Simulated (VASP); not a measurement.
# Al27Cl in VASP: notebook

Al27Cl is run at these levels: PBE; tasks: single point.

Everything below comes from runs of VASP 6.6.1. Logs are shortened: lines on timing, memory, paths and dates and some standing lists are left out, and cuts for length are marked.

### Step 1. The cell of the first run

The cell holds a slab with vacuum, 28 atoms: a = 8.591 Å, b = 8.591 Å, c = 15.050 Å, α = 90.00°, β = 90.00°, γ = 90.00°.

### Step 2. Single point, PBE

Input file INCAR:

```
  ALGO = Normal
  EDIFF = 1E-6
  ENCUT = 400
  GGA = PE
  GGA_COMPAT = F
  ISIF = 2
  ISMEAR = -1
  LASPH = T
  LCHARG = T
  LELF = T
  LREAL = F
  LVHAR = T
  LWAVE = F
  NBANDS = 64
  NELM = 120
  NELMDL = -8
  PREC = Accurate
  SIGMA = 0.1
```

Input file KPOINTS:

```
k-points
0
Gamma
  1 1 1
```

Input file POSCAR:

```
Al27Cl
1.0
    8.5913470000      0.0000000000      0.0000000000
    0.0000000000      8.5913470000      0.0000000000
    0.0000000000      0.0000000000     15.0500000000
Al Cl
27 1
Direct
    0.0000000000      0.0000000000      0.0664451827
    0.3333353897      0.0000000000      0.0664451827
    0.6666707793      0.0000000000      0.0664451827
    0.0000000000      0.3333353897      0.0664451827
    0.3333353897      0.3333353897      0.0664451827
    0.6666707793      0.3333353897      0.0664451827
    0.0000000000      0.6666707793      0.0664451827
    0.3333353897      0.6666707793      0.0664451827
    0.6666707793      0.6666707793      0.0664451827
    0.1608013272      0.1729530887      0.2049966777
    0.4897834996      0.1729880076      0.1991362126
    0.8235262759      0.1602193463      0.2028504983
    0.1639440241      0.4981174663      0.1928837209
    0.4958477408      0.5108512088      0.1844451827
    0.8104549845      0.5083254116      0.2047707641
    0.1580892961      0.8312433429      0.2043521595
    0.4883518266      0.8421613049      0.2047043189
    0.8326400971      0.8525089256      0.2080664452
   -0.0401916021      0.0107317281      0.3395282392
    0.2764409353      0.0161557902      0.3507508306
    0.6380722371      0.0482811368      0.3548571429
    0.0005005036      0.3226618597      0.3274950166
    0.3298784230      0.3162018715      0.3334019934
    0.6662983115      0.3565447886      0.3391960133
   -0.0148405134      0.6543211443      0.3208172757
    0.3208228000      0.6476982015      0.3536146179
    0.6625503544      0.7058962931      0.3150830565
    0.2368429537      0.6955835913      0.4868837209
```

Potentials or basis: VASP PAW PBE potentials, release 64 (Al, Cl).

On the command line:

```
$ cat potpaw_PBE.64/Al/POTCAR potpaw_PBE.64/Cl/POTCAR > POTCAR
$ mpirun -np 1 vasp_gam > vasp.out
```

OUTCAR:

```text
EDIFF = 1E-6
   ENCUT = 400
   GGA = PE
   ISIF = 2
   ISMEAR = -1
   LASPH = T
   LREAL = F
   NELM = 120
   NELMDL = -8
   PREC = Accurate

 ion  position               nearest neighbor table
   1  0.000  0.000  0.066-   3 2.86   7 2.86   4 2.86   2 2.86  18 2.87  16 2.87  12 2.90  10 2.91

   2  0.333  0.000  0.066-  17 2.82  11 2.83   8 2.86   3 2.86   5 2.86   1 2.86  16 2.95  10 2.96

   3  0.667  0.000  0.066-  12 2.82  18 2.86   1 2.86   9 2.86   2 2.86   6 2.86  11 2.92  17 2.92

   4  0.000  0.333  0.066-  13 2.76  10 2.86   6 2.86   7 2.86   1 2.86   5 2.86  12 2.95  15 3.04

   5  0.333  0.333  0.066-  14 2.73  11 2.77  13 2.78   8 2.86   6 2.86   4 2.86   2 2.86  10 2.91

   6  0.667  0.333  0.066-  14 2.76  15 2.85  11 2.86   4 2.86   9 2.86   5 2.86   3 2.86  12 2.87

   7  0.000  0.667  0.066-  13 2.78  16 2.86   1 2.86   9 2.86   4 2.86   8 2.86  15 2.97  18 3.03

   8  0.333  0.667  0.066-  14 2.63  13 2.80   2 2.86   5 2.86   9 2.86   7 2.86  17 2.89  16 2.93

   9  0.667  0.667  0.066-  14 2.66  15 2.78   3 2.86   7 2.86   6 2.86   8 2.86  17 2.99  18 3.02

  10  0.161  0.173  0.205-  22 2.64  23 2.71  20 2.76  13 2.80  11 2.83   4 2.86  12 2.90   5 2.91
                             1 2.91  16 2.94   2 2.96  19 3.00
  11  0.490  0.173  0.199-  23 2.74   5 2.77  10 2.83   2 2.83  17 2.84   6 2.86  12 2.87  21 2.87
                            14 2.91   3 2.92  24 3.04  20 3.22
  12  0.824  0.160  0.203-  18 2.65  19 2.69  22 2.79   3 2.82  11 2.87   6 2.87   1 2.90  10 2.90
                            21 2.95   4 2.95  24 2.98  15 2.99
  13  0.164  0.498  0.193-   4 2.76   7 2.78   5 2.78   8 2.80  10 2.80  25 2.80  14 2.86  16 2.87
                            22 2.89  23 2.99  15 3.04  26 3.05
  14  0.496  0.511  0.184-   8 2.63   9 2.66  15 2.72   5 2.73   6 2.76  13 2.86  17 2.86  11 2.91
                            27 2.95  24 3.05  23 3.14  26 3.18
  15  0.810  0.508  0.205-  25 2.62  27 2.69  24 2.71  14 2.72   9 2.78   6 2.85  22 2.94  18 2.96
                             7 2.97  12 2.99   4 3.04  13 3.04
  16  0.158  0.831  0.204-  25 2.75  18 2.80  17 2.84   7 2.86  13 2.87   1 2.87  20 2.90   8 2.93
                            10 2.94   2 2.95  19 3.07  26 3.08
  17  0.488  0.842  0.205-  27 2.52   2 2.82  16 2.84  11 2.84  14 2.86   8 2.89   3 2.92  18 2.96
                             9 2.99  26 3.14  21 3.15  20 3.22
  18  0.833  0.853  0.208-  27 2.51  19 2.64  12 2.65  25 2.74  16 2.80   3 2.86   1 2.87  17 2.96
                            15 2.96   9 3.02   7 3.03  21 3.24
  19  0.960  0.011  0.340-  18 2.64  12 2.69  22 2.71  20 2.73  21 2.79  10 3.00  16 3.07  25 3.08

  20  0.276  0.016  0.351-  23 2.63  19 2.73  10 2.76  16 2.90  21 3.12  26 3.19  17 3.22  11 3.22

  21  0.638  0.048  0.355-  24 2.67  19 2.79  11 2.87  12 2.95  27 3.01  20 3.12  17 3.15  18 3.24

  22  0.001  0.323  0.327-  10 2.64  19 2.71  12 2.79  23 2.83  25 2.85  13 2.89  24 2.89  15 2.94

  23  0.330  0.316  0.333-  20 2.63  10 2.71  11 2.74  22 2.83  26 2.87  24 2.91  13 2.99  14 3.14

  24  0.666  0.357  0.339-  21 2.67  15 2.71  22 2.89  23 2.91  12 2.98  27 3.02  11 3.04  14 3.05

  25  0.985  0.654  0.321-  15 2.62  18 2.74  16 2.75  13 2.80  27 2.81  22 2.85  26 2.93  19 3.08

  26  0.321  0.648  0.354-  28 2.17  23 2.87  25 2.93  27 3.03  13 3.05  16 3.08  17 3.14  14 3.18
                            20 3.19
  27  0.663  0.706  0.315-  18 2.51  17 2.52  15 2.69  25 2.81  14 2.95  21 3.01  24 3.02  26 3.03

  28  0.237  0.696  0.487-  26 2.17

  LATTYP: Found a simple tetragonal cell.
 ALAT       =     8.5913470000
 C/A-ratio  =     1.7517625583

  Lattice vectors:

 A1 = (   8.5913470000,   0.0000000000,   0.0000000000)
 A2 = (   0.0000000000,   8.5913470000,   0.0000000000)
 A3 = (   0.0000000000,   0.0000000000,  15.0500000000)

Analysis of symmetry for initial positions (statically):
=====================================================================
 Subroutine PRICEL returns:
 Original cell was already a primitive cell.

[... 45 lines left out ...]
   POTIM  = 0.5000    time-step for ionic-motion
   TEBEG  =    0.0;   TEEND  =   0.0 temperature during run
   PSTRESS=    0.0 pullay stress
   NELECT =      88.0000    total number of electrons
   NUPDOWN=      -1.0000    fix difference up-down
   EMIN   =  10.00;   EMAX   =-10.00  energy-range for DOS
   EFERMI =   0.00;   METHOD = LEGACY
   ISMEAR =    -1;   SIGMA  =   0.10  broadening in eV -4-tet -1-fermi 0-gaus
   EFERMI_NEDOS =   21; number of points for ismear=-14 and -15
   IALGO  =     38    algorithm
   IMIX   =      4    mixing-type and parameters
     AMIX     =   0.40;   BMIX     =  1.00
     AMIX_MAG =   1.60;   BMIX_MAG =  1.00
  volume/ion in A,a.u.               =      39.67       267.73
  Fermi-wavevector in a.u.,A,eV,Ry     =   0.703098  1.328663  6.726002  0.494347
  Thomas-Fermi vector in A             =   1.787977
   LORBIT       =      0    0 simple, 1 ext, 2 COOP (PROOUT), +10 PAW based schemes
   GGA     = PE    functional components
   LHFCALC =     F    Hartree Fock is set to
   AEXX    =    0.0000 exact exchange contribution
   IVDW    =     0    specifies the selected vdW correction
   LEPSILON=     F    determine dielectric tensor
   LRPA    =     F    only Hartree local field effects (RPA)
 non-spin polarized calculation
  energy-cutoff  :      400.00
  volume of cell :     1110.86
 maximum number of plane-waves:     10067
   NGX = 29   NGY = 29   NGZ = 49

 number of electron      88.0000003 magnetization

 Free energy of the ion-electron system (eV)
  ---------------------------------------------------
  ext. energy  EPLUGINS =         0.00000000
  ---------------------------------------------------
  free energy    TOTEN  =       -89.04743148 eV

  energy without entropy =      -88.69574114  energy(sigma->0) =      -88.87158631

 E-fermi :   0.7477     XC(G=0):  -5.5308

 val. band max:        0.5340796615   @ k =   0.0000   0.0000   0.0000
 cond. band min:       0.9575552005   @ k =   0.0000   0.0000   0.0000
 fundamental gap:      0.4234755390
 Fermi energy:         0.7477177634

 k-point     1 :       0.0000    0.0000    0.0000
  band No.  band energies     occupation
      1     -15.0104      2.00000
      2      -9.3435      2.00000
      3      -7.5728      2.00000
      4      -7.5076      2.00000
      5      -7.3009      2.00000
      6      -7.2076      2.00000
[... 48 lines left out ...]
     55       1.8557      0.00003
     56       1.9507      0.00001
 [bands above 56 left out]

------------------------ aborting loop because EDIFF is reached ----------------------------------------

  FORCE on cell =-STRESS in cart. coord.  units (eV):
  Direction    XX          YY          ZZ          XY          YZ          ZX
  --------------------------------------------------------------------------------------
  -------------------------------------------------------------------------------------
  Total       -2.3555275     -3.7733089     -0.2224713      1.0320511     -2.2297161      2.3726800
  in kB       -3.3973456     -5.4421928     -0.3208673      1.4885134     -3.2158895      3.4220845
  external PRESSURE =      -3.0534686 kB  Pullay stress =       0.0000000 kB

 VOLUME and BASIS-vectors are now :
 -----------------------------------------------------------------------------
  energy-cutoff  :      400.00
  volume of cell :     1110.86
      direct lattice vectors                 reciprocal lattice vectors
     8.591347000  0.000000000  0.000000000     0.116396183  0.000000000  0.000000000
     0.000000000  8.591347000  0.000000000     0.000000000  0.116396183  0.000000000
     0.000000000  0.000000000 15.050000000     0.000000000  0.000000000  0.066445183

 POSITION                                       TOTAL-FORCE (eV/Angst)
 -----------------------------------------------------------------------------------
      0.00000      0.00000      1.00000         0.106693     -0.162245      0.146251
      2.86380      0.00000      1.00000        -0.067330     -0.271067      0.171177
      5.72760      0.00000      1.00000        -0.209457     -0.071209      0.086051
      0.00000      2.86380      1.00000        -0.199275      0.208438      0.184037
      2.86380      2.86380      1.00000         0.012055      0.115962     -0.066455
      5.72760      2.86380      1.00000        -0.096249      0.106508      0.091860
[... 20 lines left out ...]
      5.69220      6.06460      4.74200        -0.139393     -0.654363      0.819065
      2.03480      5.97600      7.32760         0.061036      0.017788      0.344083
 -----------------------------------------------------------------------------------
    total drift:                               -0.000144      0.000142      0.000010

  FREE ENERGIE OF THE ION-ELECTRON SYSTEM (eV)
  ---------------------------------------------------
  free  energy   TOTEN  =       -89.0474314768 eV

  energy  without entropy=      -88.6957411356  energy(sigma->0) =      -88.87158631
```

It took 3.1 min on 1 thread of Intel Xeon 8481C, shared host; peak memory 0.65 GiB.

What came out:

| Item | Value |
| --- | --- |
| Free energy | -89.0474 eV |
| Largest force | 1.058 eV/Å |

Forces in eV/Å, atoms in the order of the input:
```
Al   0.107 -0.162  0.146
Al  -0.067 -0.271  0.171
Al  -0.209 -0.071  0.086
Al  -0.199  0.208  0.184
Al   0.012  0.116 -0.066
Al  -0.096  0.107  0.092
Al   0.090  0.049  0.197
Al  -0.319  0.394  0.062
Al  -0.060  0.212  0.005
Al  -0.117 -0.311 -0.362
Al   0.372 -0.085  0.012
Al  -0.077  0.848 -0.012
Al  -0.024  0.249  0.174
Al  -0.121 -0.350  0.583
Al   0.527 -0.567 -0.652
Al   0.340  0.166 -0.128
Al  -0.467  0.318 -0.497
Al   0.048 -0.330 -0.826
Al   0.223 -0.117  0.299
Al   0.198 -0.252 -0.152
Al  -0.160 -0.378 -0.179
Al  -0.322  0.326  0.158
Al   0.156  0.422 -0.039
Al   0.021 -0.031 -0.090
Al  -0.008  0.156  0.116
Al   0.231 -0.008 -0.444
Al  -0.139 -0.654  0.819
Cl   0.061  0.018  0.344
```

Levels at points of the mesh, in eV from the Fermi level:
```
           k point  band 41  band 42  band 43  band 44  band 45  band 46  band 47  band 48
(0.00, 0.00, 0.00)    -0.42    -0.34    -0.26    -0.21     0.21     0.31     0.33     0.38
```

Caveat: the k points lie up to 0.73 Å⁻¹ apart; there is no dipole correction, which matters where the two faces differ.

### Step 3. Single point, PBE

Input file INCAR:

```
SYSTEM = Al27Cl
PREC = Accurate
ENCUT = 400
EDIFF = 1E-6
ISMEAR = -1
SIGMA = 0.1
LREAL = .FALSE.
LASPH = .TRUE.
NELM = 120
ALGO = Normal
ISIF = 2
LWAVE = .FALSE.
LCHARG = .TRUE.
GGA = PE
LELF = .TRUE.
LVHAR = .TRUE.
NBANDS = 64
GGA_COMPAT = .FALSE.
NELMDL = -8
```

Input file KPOINTS:

```
Automatic mesh
0
G
  1 1 1
  0 0 0
```

Input file POSCAR:

```
Al27Cl
1.0
    8.5913470000      0.0000000000      0.0000000000
    0.0000000000      8.5913470000      0.0000000000
    0.0000000000      0.0000000000     15.0500000000
Al Cl
27 1
Direct
    0.0000000000      0.0000000000      0.0664451827
    0.3333353897      0.0000000000      0.0664451827
    0.6666707793      0.0000000000      0.0664451827
    0.0000000000      0.3333353897      0.0664451827
    0.3333353897      0.3333353897      0.0664451827
    0.6666707793      0.3333353897      0.0664451827
    0.0000000000      0.6666707793      0.0664451827
    0.3333353897      0.6666707793      0.0664451827
    0.6666707793      0.6666707793      0.0664451827
    0.1633853225      0.1759095518      0.1906046512
    0.4930891512      0.1736631054      0.1949501661
    0.8350494981      0.1583686470      0.2027774086
    0.1658878404      0.4982222229      0.2015614618
    0.5145526074      0.4938340868      0.2004252492
    0.8425104934      0.4888057717      0.1953953488
    0.1696125183      0.8131204571      0.2029900332
    0.4921230629      0.8198132377      0.2088770764
    0.8357595148      0.8232934835      0.1951561462
    0.0126173463      0.0160626733      0.3254551495
    0.3552644306      0.0173313917      0.3451561462
    0.6769485623     -0.0061922770      0.3282059801
   -0.0349421342      0.3485716501      0.3300930233
    0.3299366211      0.3248617475      0.3325581395
    0.6501425213      0.3298784230      0.3467707641
   -0.0135252365      0.6520281395      0.3323388704
    0.3437179292      0.6572776073      0.3290564784
    0.6759242759      0.6645756480      0.3277541528
    0.3685452351      0.8201507866      0.4615880399
```

Potentials or basis: VASP PAW PBE potentials, release 64 (Al, Cl).

On the command line:

```
$ cat potpaw_PBE.64/Al/POTCAR potpaw_PBE.64/Cl/POTCAR > POTCAR
$ mpirun -np 1 vasp_gam > vasp.out
```

Wall time 1.8 min (1 thread of Intel Xeon 8481C, shared host); peak memory 0.63 GiB.

It converged, with:

* Free energy: -89.3327 eV
* Largest force: 0.933 eV/Å

Forces on the atoms (eV/Å):
```
Al   0.285 -0.160  0.133
Al  -0.065 -0.457 -0.050
Al  -0.177 -0.092  0.116
Al   0.074 -0.010 -0.261
Al  -0.047  0.183  0.004
Al   0.023 -0.137 -0.020
Al   0.295 -0.037  0.004
Al  -0.026  0.138 -0.010
Al  -0.219  0.072  0.133
Al   0.106 -0.322  0.283
Al   0.443 -0.375  0.106
Al  -0.263  0.351 -0.293
Al   0.242 -0.159 -0.148
Al  -0.427  0.055 -0.016
Al  -0.564  0.500 -0.104
Al  -0.129  0.694 -0.063
Al   0.168  0.614 -0.441
Al   0.084  0.131  0.213
Al   0.103 -0.224  0.000
Al  -0.171 -0.471 -0.060
Al   0.039  0.037 -0.051
Al   0.418 -0.749  0.367
Al  -0.080  0.516  0.028
Al   0.049 -0.072 -0.176
Al   0.336  0.485 -0.098
Al  -0.171 -0.334  0.339
Al  -0.097 -0.158  0.011
Cl  -0.230 -0.020  0.054
```

Levels at points of the mesh, in eV from the Fermi level:
```csv
k point,band 41,band 42,band 43,band 44,band 45,band 46,band 47,band 48
"(0.00, 0.00, 0.00)",-0.38,-0.32,-0.26,-0.17,0.20,0.26,0.30,0.33
```

Caveat: the k points lie up to 0.73 Å⁻¹ apart; there is no dipole correction, which matters where the two faces differ.

### Step 4. Single point, PBE

Input file INCAR:

```
PREC = Accurate ; ENCUT = 400
EDIFF = 1E-6 ; ISMEAR = -1
SIGMA = 0.1 ; LREAL = F
LASPH = T ; NELM = 120
ALGO = Normal ; ISIF = 2
LWAVE = F ; LCHARG = F
GGA = PE ; NBANDS = 64
GGA_COMPAT = F ; NELMDL = -8
```

Input file KPOINTS:

```
regular mesh
0
Gamma
  1 1 1
```

Input file POSCAR:

```
Al27Cl
1.0
    8.5913470000      0.0000000000      0.0000000000
    0.0000000000      8.5913470000      0.0000000000
    0.0000000000      0.0000000000     15.0500000000
Al Cl
27 1
Direct
    0.0000000000      0.0000000000      0.0664451827
    0.3333353897      0.0000000000      0.0664451827
    0.6666707793      0.0000000000      0.0664451827
    0.0000000000      0.3333353897      0.0664451827
    0.3333353897      0.3333353897      0.0664451827
    0.6666707793      0.3333353897      0.0664451827
    0.0000000000      0.6666707793      0.0664451827
    0.3333353897      0.6666707793      0.0664451827
    0.6666707793      0.6666707793      0.0664451827
    0.2957277828      0.1911690914      0.4183056478
    0.6185758764     -0.3725958223      0.2591694352
    0.6385843803     -0.0726079391      0.2830697674
    0.1814849290      0.5334437080      0.1467242525
    0.4699612296      0.2289745717      0.2523255814
    1.5154899459      0.2752536942      0.5354617940
   -0.0514238338      0.9047475326      0.3056677741
    0.5247372734      0.8571880521      0.1936345515
    1.0047784125      0.4921347025      0.4265980066
   -0.0027353103      0.1199695461      0.5292491694
    0.7188511883      0.1737562224      0.5130631229
    0.7136249997      0.1954175521      0.3922524917
   -0.0838983689      0.2358419466      0.3275813953
    0.2685143552      0.4652821030      0.2633820598
    0.5427321234      0.5575027990      0.0742059801
   -0.3207413226      0.4836959792      0.4312026578
    0.0452431964      0.6103699455      0.4988039867
    0.8245505623      0.8444892285      0.5540199336
    0.2584460853      0.5626591500      0.6518405316
```

On the command line:

```
$ cat potpaw_PBE.64/Al/POTCAR potpaw_PBE.64/Cl/POTCAR > POTCAR
$ mpirun -np 1 vasp_gam > vasp.out
```

Wall time 96 s (1 thread of Intel Xeon 8481C, shared host); peak memory 0.63 GiB.

It converged, with:

```yaml
Free_energy: -38.3014 eV
Largest_force: 39.315 eV/Å
```

Forces in eV/Å, atoms in the order of the input:
```
Al    0.054  -0.067  -0.262
Al    0.320  -0.047  -0.033
Al   -0.089   0.218   0.365
Al    0.046   0.333   0.227
Al    0.753  -0.717   0.284
Al    1.312  -2.483   0.229
Al   -1.532   0.986  -0.838
Al   -2.488   6.268  -2.745
Al   29.384  25.981  -2.698
Al   -0.570   0.693  -0.066
Al    0.495  -2.109   0.399
Al    9.136   6.263  11.752
Al   -5.009  -0.641  -2.238
Al   -0.032  -0.439  -0.429
Al   -7.273   3.937   0.595
Al    0.273   0.076  -0.117
Al  -10.210  -4.096 -13.302
Al   -7.207 -21.561 -23.264
Al    1.186  -0.194  -0.797
Al    6.656  -4.866  12.259
Al   -6.732  -1.174 -10.037
Al    6.851   1.190  -3.233
Al    2.990  -2.580   7.041
Al  -25.727 -26.927   4.327
Al    0.316   0.773   0.031
Al    7.529  20.987  23.822
Al    0.258   0.059  -0.176
Cl   -0.691   0.139  -1.094
```

Levels at points of the mesh, in eV from the Fermi level:
```tsv
k point	band 42	band 43	band 44	band 45	band 46	band 47
(0.00, 0.00, 0.00)	-0.25	-0.15	-0.03	0.04	0.13	0.32
```

Caveat: the k points lie up to 0.73 Å⁻¹ apart; atoms lie so close that the PAW spheres overlap strongly, which falsifies energies and pressures; there is no dipole correction, which matters where the two faces differ.

### Step 5. Overview

```tsv
cell	largest force (eV/Å)
as given, atomic positions A	1.06
as given, atomic positions B	0.93
as given, atomic positions C	39.32
```

Alike in all rows: task single point; level PBE; potentials or basis VASP PAW PBE potentials, release 64 (Al, Cl); no spin polarisation; k mesh 1 × 1 × 1; cutoff (eV) 400; smearing fermi-dirac 0.1 eV.

Caveats: all runs use coarse meshes; there is no dipole correction, which matters where the two faces differ; atoms lie so close that the PAW spheres overlap strongly, which falsifies energies and pressures (at least some runs).

Total energies depend on the potentials used, so only differences within one code and one set of settings carry meaning.
